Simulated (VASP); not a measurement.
# RbIn (NaTl type) (Fd-3m) in VASP: single point with PBE

Aim: the single point of RbIn (NaTl type) with PBE.

Everything below comes from runs of VASP 6.6.1. Logs are shortened: lines on timing, memory, paths and dates and some standing lists are left out, and cuts for length are marked.

## Step 1: The cell of the first run

The structure is cubic, space group Fd-3m (No. 227). Conventional cell: a = 8.437 Å, b = 8.437 Å, c = 8.437 Å, α = 90.00°, β = 90.00°, γ = 90.00°. Within 4.8 Å of Rb (site symmetry -43m) lie 10 In at 3.65 to 4.22 Å and 4 Rb at 3.65 Å. In (site symmetry -43m) has 10 Rb at 3.65 to 4.22 Å and 4 In at 3.65 Å within 4.8 Å.

## Step 2: Single point, PBE

INCAR reads:

```
SYSTEM = RbIn
PREC = Accurate
ENCUT = 520
EDIFF = 1E-6
ISMEAR = -1
SIGMA = 0.05
LREAL = .FALSE.
LASPH = .TRUE.
NELM = 100
ALGO = Normal
ISIF = 2
LWAVE = .FALSE.
LCHARG = .TRUE.
GGA = PE
LELF = .TRUE.
LVHAR = .TRUE.
NBANDS = 30
```

KPOINTS reads:

```
Automatic mesh
0
G
  7 7 7
  0 0 0
```

POSCAR reads:

```
RbIn
1.0
    0.0000000000      4.2184947032      4.2184947032
    4.2184947032      0.0000000000      4.2184947032
    4.2184947032      4.2184947032      0.0000000000
Rb In
2 2
Direct
    0.1250000000      0.1250000000      0.1250000000
   -0.1250000000     -0.1250000000     -0.1250000000
    0.3750000000      0.3750000000      0.3750000000
   -0.3750000000     -0.3750000000     -0.3750000000
```

Potentials or basis: VASP PAW PBE potentials, release 64 (Rb_sv, In_d).

The run is started by

```sh
$ cat potpaw_PBE.64/Rb_sv/POTCAR potpaw_PBE.64/In_d/POTCAR > POTCAR
$ mpirun -np 1 vasp_std > vasp.out
```

OUTCAR:

```text
SYSTEM = RbIn
   PREC = Accurate
   ENCUT = 520
   EDIFF = 1E-6
   ISMEAR = -1
   LREAL = .FALSE.
   LASPH = .TRUE.
   NELM = 100
   ISIF = 2
   GGA = PE

 ion  position               nearest neighbor table
   1  0.125  0.125  0.125-   2 3.65   2 3.65   2 3.65   3 3.65   3 3.65   3 3.65   3 3.65   2 3.65
                             4 4.22   4 4.22   4 4.22   4 4.22   4 4.22   4 4.22
   2  0.875  0.875  0.875-   4 3.65   4 3.65   4 3.65   1 3.65   1 3.65   1 3.65   4 3.65   1 3.65
                             3 4.22   3 4.22   3 4.22   3 4.22   3 4.22   3 4.22
   3  0.375  0.375  0.375-   1 3.65   1 3.65   1 3.65   4 3.65   4 3.65   4 3.65   4 3.65   1 3.65
                             2 4.22   2 4.22   2 4.22   2 4.22   2 4.22   2 4.22
   4  0.625  0.625  0.625-   3 3.65   3 3.65   3 3.65   2 3.65   2 3.65   2 3.65   3 3.65   2 3.65
                             1 4.22   1 4.22   1 4.22   1 4.22   1 4.22   1 4.22

  LATTYP: Found a face centered cubic cell.
 ALAT       =     8.4369894064

  Lattice vectors:

 A1 = (   0.0000000000,   4.2184947032,   4.2184947032)
 A2 = (   4.2184947032,   0.0000000000,   4.2184947032)
 A3 = (   4.2184947032,   4.2184947032,   0.0000000000)

Analysis of symmetry for initial positions (statically):
=====================================================================
 Subroutine PRICEL returns:
 Original cell was already a primitive cell.

 Routine SETGRP: Setting up the symmetry group for a
 face centered cubic supercell.

 Subroutine GETGRP returns: Found 48 space group operations
 (whereof 12 operations were pure point group operations)
 out of a pool of 48 trial point group operations.

The static configuration has the point symmetry D_3d.
 The point group associated with its full space group is O_h .

Analysis of symmetry for dynamics (positions and initial velocities):
=====================================================================
 Subroutine PRICEL returns:
 Original cell was already a primitive cell.

 Routine SETGRP: Setting up the symmetry group for a
 face centered cubic supercell.

 Subroutine GETGRP returns: Found 48 space group operations
 (whereof 12 operations were pure point group operations)
 out of a pool of 48 trial point group operations.

The dynamic configuration has the point symmetry D_3d.
 The point group associated with its full space group is O_h .

 Subroutine INISYM returns: Found 48 space group operations
 (whereof 12 operations are pure point group operations),
 and found     1 'primitive' translations

----------------------------------------------------------------------------------------

                                     Primitive cell

  volume of cell :     150.1421

  direct lattice vectors                    reciprocal lattice vectors
     0.000000000  4.218494703  4.218494703    -0.118525691  0.118525691  0.118525691
     4.218494703  0.000000000  4.218494703     0.118525691 -0.118525691  0.118525691
     4.218494703  4.218494703  0.000000000     0.118525691  0.118525691 -0.118525691

  length of vectors
     5.965852422  5.965852422  5.965852422     0.205292519  0.205292519  0.205292519

  position of ions in fractional coordinates (direct lattice)
     0.125000000  0.125000000  0.125000000
     0.875000000  0.875000000  0.875000000
     0.375000000  0.375000000  0.375000000
     0.625000000  0.625000000  0.625000000

  ion indices of the primitive-cell ions
   primitive index   ion index
                 1           1
                 2           2
                 3           3
                 4           4

----------------------------------------------------------------------------------------

 KPOINTS: Automatic mesh

Automatic generation of k-mesh.
 Grid dimensions read from file:
 generate k-points for:    7    7    7

 Generating k-lattice:

  Cartesian coordinates                     Fractional coordinates (reciprocal lattice)
    -0.016932242  0.016932242  0.016932242     0.142857143  0.000000000  0.000000000
     0.016932242 -0.016932242  0.016932242     0.000000000  0.142857143  0.000000000
     0.016932242  0.016932242 -0.016932242     0.000000000  0.000000000  0.142857143

  Length of vectors
     0.029327503  0.029327503  0.029327503

  Shift w.r.t. Gamma in fractional coordinates (k-lattice)
     0.000000000  0.000000000  0.000000000

 Subroutine IBZKPT returns following result:
 ===========================================

 Found     20 irreducible k-points:

 Following reciprocal coordinates:
            Coordinates               Weight
  0.000000  0.000000  0.000000      1.000000
  0.142857  0.000000  0.000000      8.000000
  0.285714  0.000000  0.000000      8.000000
  0.428571  0.000000  0.000000      8.000000
  0.142857  0.142857  0.000000      6.000000
  0.285714  0.142857  0.000000     24.000000
[... 12 lines left out ...]
 -0.428571  0.428571  0.142857     24.000000
 -0.285714  0.428571  0.142857     24.000000
   k-points           NKPTS =     20   k-points in BZ     NKDIM =     20   number of bands    NBANDS=     30
   number of dos      NEDOS =    301   number of ions     NIONS =      4
   total plane-waves  NPLWV = 110592
   dimension x,y,z NGX =    48 NGY =   48 NGZ =   48
   dimension x,y,z NGXF=    96 NGYF=   96 NGZF=   96
   ions per type =               2   2
   NGX,Y,Z   is equivalent  to a cutoff of  13.38, 13.38, 13.38 a.u.
   NGXF,Y,Z  is equivalent  to a cutoff of  26.75, 26.75, 26.75 a.u.
 SYSTEM =  RbIn
   PREC   = accura    normal or accurate (medium, high low for compatibility)
   ISTART =      0    job   : 0-new  1-cont  2-samecut
   ICHARG =      2    charge: 1-file 2-atom 10-const
   ISPIN  =      1    spin polarized calculation?
   LNONCOLLINEAR =      F non collinear calculations
   LSORBIT =      F    spin-orbit coupling
   LASPH  =      T    aspherical Exc in radial PAW
   ENCUT  =  520.0 eV  38.22 Ry    6.18 a.u.  11.09 11.09 11.09*2*pi/ulx,y,z
   NELM   =    100;   NELMIN=  2; NELMDL= -5     # of ELM steps
   EDIFF  = 0.1E-05   stopping-criterion for ELM
   LREAL  =      F    real-space projection
   EDIFFG = 0.1E-04   stopping-criterion for IOM
   NSW    =      0    number of steps for IOM
   IBRION =     -1    ionic relax: 0-MD 1-quasi-New 2-CG
   NFREE  =      0    steps in history (QN), initial steepest desc. (CG)
   ISIF   =      2    stress and relaxation
   ISYM   =      2    0-nonsym 1-usesym 2-fastsym
   POTIM  = 0.5000    time-step for ionic-motion
   TEBEG  =    0.0;   TEEND  =   0.0 temperature during run
   PSTRESS=    0.0 pullay stress
   NELECT =      44.0000    total number of electrons
   NUPDOWN=      -1.0000    fix difference up-down
   EMIN   =  10.00;   EMAX   =-10.00  energy-range for DOS
   EFERMI =   0.00;   METHOD = LEGACY
   ISMEAR =    -1;   SIGMA  =   0.05  broadening in eV -4-tet -1-fermi 0-gaus
   EFERMI_NEDOS =   21; number of points for ismear=-14 and -15
   IALGO  =     38    algorithm
   IMIX   =      4    mixing-type and parameters
     AMIX     =   0.40;   BMIX     =  1.00
     AMIX_MAG =   1.60;   BMIX_MAG =  1.00
  volume/ion in A,a.u.               =      37.54       253.30
  Fermi-wavevector in a.u.,A,eV,Ry     =   1.087406  2.054899 16.088221  1.182451
  Thomas-Fermi vector in A             =   2.223564
   LORBIT       =      0    0 simple, 1 ext, 2 COOP (PROOUT), +10 PAW based schemes
   GGA     = PE    functional components
   LHFCALC =     F    Hartree Fock is set to
   AEXX    =    0.0000 exact exchange contribution
   IVDW    =     0    specifies the selected vdW correction
   LEPSILON=     F    determine dielectric tensor
   LRPA    =     F    only Hartree local field effects (RPA)
 non-spin polarized calculation
  energy-cutoff  :      520.00
  volume of cell :      150.14
 maximum number of plane-waves:      4067
 NGX is ok and might be reduce to    48

 number of electron      44.0000008 magnetization

 Free energy of the ion-electron system (eV)
  ---------------------------------------------------
  ext. energy  EPLUGINS =         0.00000000
  ---------------------------------------------------
  free energy    TOTEN  =        -7.01411279 eV

  energy without entropy =       -7.00677973  energy(sigma->0) =       -7.01044626

 E-fermi :   3.1581     XC(G=0):  -8.3394

 val. band max:        3.1385538725   @ k =   0.1429   0.1429   0.0000
 cond. band min:       3.1656028284   @ k =   0.1429   0.0000   0.0000
 fundamental gap:      0.0270489559
 Fermi energy:         3.1581492614

 k-point     1 :       0.0000    0.0000    0.0000
  band No.  band energies     occupation
      1     -25.0027      2.00000
      2     -24.8568      2.00000
      3     -11.1638      2.00000
      4     -11.1638      2.00000
      5     -11.1638      2.00000
      6     -11.1475      2.00000
[... 22 lines left out ...]
     29       6.6366      0.00000
     30       8.7028      0.00000

 k-point     2 :       0.1429    0.0000    0.0000
  band No.  band energies     occupation
      1     -24.9974      2.00000
      2     -24.8622      2.00000
      3     -11.1671      2.00000
      4     -11.1671      2.00000
      5     -11.1602      2.00000
      6     -11.1431      2.00000
[... 22 lines left out ...]
     29       7.2773      0.00000
     30       8.3444      0.00000

 k-point     3 :       0.2857    0.0000    0.0000
  band No.  band energies     occupation
      1     -24.9835      2.00000
      2     -24.8762      2.00000
      3     -11.1697      2.00000
      4     -11.1697      2.00000
      5     -11.1546      2.00000
      6     -11.1392      2.00000
[... 22 lines left out ...]
     29       7.3199      0.00000
     30       8.3789      0.00000

 k-point     4 :       0.4286    0.0000    0.0000
  band No.  band energies     occupation
      1     -24.9689      2.00000
      2     -24.8909      2.00000
      3     -11.1692      2.00000
      4     -11.1692      2.00000
      5     -11.1514      2.00000
      6     -11.1403      2.00000
[... 22 lines left out ...]
     29       7.3209      0.00000
     30       8.9275      0.00000

 k-point     5 :       0.1429    0.1429    0.0000
  band No.  band energies     occupation
      1     -24.9955      2.00000
      2     -24.8641      2.00000
      3     -11.1665      2.00000
      4     -11.1645      2.00000
      5     -11.1645      2.00000
      6     -11.1440      2.00000
[... 22 lines left out ...]
     29       7.4698      0.00000
     30       8.3296      0.00000
[... 394 lines left out ...]
     29       7.9749      0.00000
     30       8.2015      0.00000

 k-point    18 :      -0.4286    0.2857    0.1429
  band No.  band energies     occupation
      1     -24.9557      2.00000
      2     -24.9042      2.00000
      3     -11.1741      2.00000
      4     -11.1719      2.00000
      5     -11.1457      2.00000
      6     -11.1296      2.00000
[... 22 lines left out ...]
     29       7.6357      0.00000
     30       7.7515      0.00000

 k-point    19 :      -0.4286    0.4286    0.1429
  band No.  band energies     occupation
      1     -24.9446      2.00000
      2     -24.9153      2.00000
      3     -11.1732      2.00000
      4     -11.1723      2.00000
      5     -11.1429      2.00000
      6     -11.1271      2.00000
[... 22 lines left out ...]
     29       7.4906      0.00000
     30       8.2005      0.00000

 k-point    20 :      -0.2857    0.4286    0.1429
  band No.  band energies     occupation
      1     -24.9401      2.00000
      2     -24.9198      2.00000
      3     -11.1740      2.00000
      4     -11.1733      2.00000
      5     -11.1397      2.00000
      6     -11.1240      2.00000
[... 22 lines left out ...]
     29       7.7286      0.00000
     30       8.0537      0.00000

------------------------ aborting loop because EDIFF is reached ----------------------------------------

  FORCE on cell =-STRESS in cart. coord.  units (eV):
  Direction    XX          YY          ZZ          XY          YZ          ZX
  --------------------------------------------------------------------------------------
  -------------------------------------------------------------------------------------
  Total        0.0238334      0.0238334      0.0238334     -0.0000000      0.0000000      0.0000000
  in kB        0.2543278      0.2543278      0.2543278     -0.0000000      0.0000000      0.0000000
  external PRESSURE =       0.2543278 kB  Pullay stress =       0.0000000 kB

 VOLUME and BASIS-vectors are now :
 -----------------------------------------------------------------------------
  energy-cutoff  :      520.00
  volume of cell :      150.14
      direct lattice vectors                 reciprocal lattice vectors
     0.000000000  4.218494703  4.218494703    -0.118525691  0.118525691  0.118525691
     4.218494703  0.000000000  4.218494703     0.118525691 -0.118525691  0.118525691
     4.218494703  4.218494703  0.000000000     0.118525691  0.118525691 -0.118525691

 POSITION                                       TOTAL-FORCE (eV/Angst)
 -----------------------------------------------------------------------------------
      1.05462      1.05462      1.05462        -0.000000     -0.000000      0.000000
      7.38237      7.38237      7.38237        -0.000000     -0.000000     -0.000000
      3.16387      3.16387      3.16387        -0.000000      0.000000      0.000000
      5.27312      5.27312      5.27312         0.000000     -0.000000     -0.000000
 -----------------------------------------------------------------------------------
    total drift:                                0.000000      0.000000      0.000000

  FREE ENERGIE OF THE ION-ELECTRON SYSTEM (eV)
  ---------------------------------------------------
  free  energy   TOTEN  =        -7.0141127946 eV

  energy  without entropy=       -7.0067797290  energy(sigma->0) =       -7.01044626
```

It took 54 s on 1 thread of Intel Xeon 6975P-C (Granite Rapids), shared host; peak memory 0.35 GiB.

What came out:

```
Free energy            : -7.0141 eV
Pressure               : 0.0 GPa
Band gap on the k mesh : zero (bands 22 and 23 overlap by 0.51 eV)
```

Levels at points of the mesh, in eV from the Fermi level:
```csv
k point,band 18,band 19,band 20,band 21,band 22,band 23,band 24,band 25,band 26,band 27
"(0.00, 0.00, 0.00)",-12.04,-6.29,-2.27,0.20,0.20,0.20,1.35,1.35,1.35,2.45
```

Caveat: spin-orbit coupling is left out, which moves the levels of the heavy elements.

The gap in the log of VASP goes by the Fermi energy; the results here count the filled bands.